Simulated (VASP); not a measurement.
# Ni (Fd-3m) in VASP: further runs, part 2 of 2

VASP 6.6.1.

**3. Single point, PBE**

This run uses another cell than the first one, of 16.55 Å³/atom, 1.042 times its volume.

The input, INCAR:

```
PREC = Accurate
ENCUT = 520
EDIFF = 1E-6
ISMEAR = -1
SIGMA = 0.1
LREAL = F
LASPH = T
NELM = 80
ALGO = Normal
ISIF = 2
LWAVE = F
LCHARG = F
GGA = PE
NBANDS = 17
```

The input, KPOINTS:

```
regular mesh
0
Gamma
  12 12 12
```

The input, POSCAR:

```
Ni
1.0
    0.0000000000      2.5484876138      2.5484876138
    2.5484876138      0.0000000000      2.5484876138
    2.5484876138      2.5484876138      0.0000000000
Ni
2
Direct
    0.1250000000      0.1250000000      0.1250000000
    0.8750000000      0.8750000000      0.8750000000
```

Potentials or basis: VASP PAW PBE potentials, release 64 (Ni).

The run is started by

```console
cat potpaw_PBE.64/Ni/POTCAR > POTCAR
mpirun -np 1 vasp_std > vasp.out
```

OUTCAR:

```text
PREC = Accurate
   ENCUT = 520
   EDIFF = 1E-6
   ISMEAR = -1
   LREAL = F
   LASPH = T
   NELM = 80
   ISIF = 2
   GGA = PE

 ion  position               nearest neighbor table
   1  0.125  0.125  0.125-   2 2.21   2 2.21   2 2.21   2 2.21
   2  0.875  0.875  0.875-   1 2.21   1 2.21   1 2.21   1 2.21

  LATTYP: Found a face centered cubic cell.
 ALAT       =     5.0969752276

  Lattice vectors:

[... 189 lines left out ...]
      2       1.9613      2.00000
      3       1.9613      2.00000
      4       2.0076      2.00000
      5       2.0076      2.00000
      6       2.0076      2.00000
[... 457 lines left out ...]
      4       2.0024      2.00000
      5       2.2894      2.00000
      6       2.4426      2.00000
[... 9 lines left out ...]
     16      18.9964      0.00000
     17      19.8191      0.00000

 [... further k-points ...]
[... 5 lines left out ...]
  --------------------------------------------------------------------------------------
  -------------------------------------------------------------------------------------
  Total       -0.0037344     -0.0037344     -0.0037344     -0.0000000      0.0000000      0.0000000
  in kB       -0.1807411     -0.1807411     -0.1807411     -0.0000000      0.0000000      0.0000000
  external PRESSURE =      -0.1807411 kB  Pullay stress =       0.0000000 kB

 VOLUME and BASIS-vectors are now :
 -----------------------------------------------------------------------------
  energy-cutoff  :      520.00
  volume of cell :       33.10
      direct lattice vectors                 reciprocal lattice vectors
     0.000000000  2.548487614  2.548487614    -0.196194793  0.196194793  0.196194793
     2.548487614  0.000000000  2.548487614     0.196194793 -0.196194793  0.196194793
     2.548487614  2.548487614  0.000000000     0.196194793  0.196194793 -0.196194793

 POSITION                                       TOTAL-FORCE (eV/Angst)
 -----------------------------------------------------------------------------------
      0.63712      0.63712      0.63712        -0.000000      0.000000      0.000000
      4.45985      4.45985      4.45985         0.000000     -0.000000     -0.000000
 -----------------------------------------------------------------------------------
    total drift:                                0.000000      0.000000     -0.000000

  FREE ENERGIE OF THE ION-ELECTRON SYSTEM (eV)
  ---------------------------------------------------
  free  energy   TOTEN  =        -8.4851463215 eV

  energy  without entropy=       -8.2713810234  energy(sigma->0) =       -8.37826367
```

Wall time 30 s (1 thread of Intel Xeon Platinum 8259CL at 2.50GHz (Skylake/Cascade Lake), shared host); peak memory 0.17 GiB.

Results:

```yaml
Free_energy: -8.4851 eV
Pressure: 0.0 GPa
Band_gap_on_the_k_mesh: zero (band 10 reaches 4.59 eV, above the bottom of band 11 at 4.30 eV)
```

Caveat: the run has no spin polarisation. Spin polarisation is off, so any magnetic state and its effect on volume and gap are missing.

**4. Single point, PBE (volume scaled by 1.04)**

Changes to INCAR since step 3:

```diff
@@ -11,4 +11,6 @@
 LWAVE = F
-LCHARG = F
+LCHARG = T
 GGA = PE
+LELF = T
+LVHAR = T
 NBANDS = 17
```

The input, KPOINTS:

```
Automatic mesh
0
Gamma
  12 12 12
```

The input, POSCAR:

```
Ni
1.0
    0.0000000000      2.5820241914      2.5820241914
    2.5820241914      0.0000000000      2.5820241914
    2.5820241914      2.5820241914      0.0000000000
Ni
2
Direct
    0.1250000000      0.1250000000      0.1250000000
    0.8750000000      0.8750000000      0.8750000000
```

The run is started by

```console
cat potpaw_PBE.64/Ni/POTCAR > POTCAR
mpirun -np 1 vasp_std > vasp.out
```

It took 35 s on 1 thread of Intel Xeon Platinum 8259CL at 2.50GHz (Skylake/Cascade Lake), shared host; peak memory 0.17 GiB.

Results (log left out):

```yaml
Free_energy: -8.4715 eV
Pressure: -3.2 GPa
Band_gap_on_the_k_mesh: zero (band 10 reaches 4.21 eV, above the bottom of band 11 at 3.93 eV)
```

Levels at points of the mesh, in eV from the Fermi level:
```tsv
k point	band 7	band 8	band 9	band 10	band 11	band 12	band 13	band 14
(0.00, 0.00, 0.00)	-1.01	-1.01	-1.01	-0.09	-0.09	11.55	11.55	11.55
(0.50, 0.00, 0.00)	-1.18	-0.70	-0.70	-0.22	-0.22	0.85	8.47	8.47
(0.50, 0.50, 0.00)	-1.21	-1.21	-0.09	-0.09	1.32	1.32	4.54	4.54
```

Caveat: the cell differs from its parent crystal (volume scaled by 1.04); the run has no spin polarisation.

**5. Overview**

```csv
cell,gap on the mesh (eV),pressure (GPa)
"a = 3.555 Å, angles 60.0°, 2 atoms",none,4.0
"a = 3.604 Å, angles 60.0°, 2 atoms",none,0.0
"a = 3.652 Å, angles 60.0°, 2 atoms",none,-3.2
```

Alike in all rows: task single point; level PBE; potentials or basis VASP PAW PBE potentials, release 64 (Ni); no spin polarisation; k mesh 12 × 12 × 12; cutoff (eV) 520; smearing fermi-dirac 0.1 eV.

Caveats: the run has no spin polarisation.

Total energies depend on the potentials used, so only differences within one code and one set of settings carry meaning.
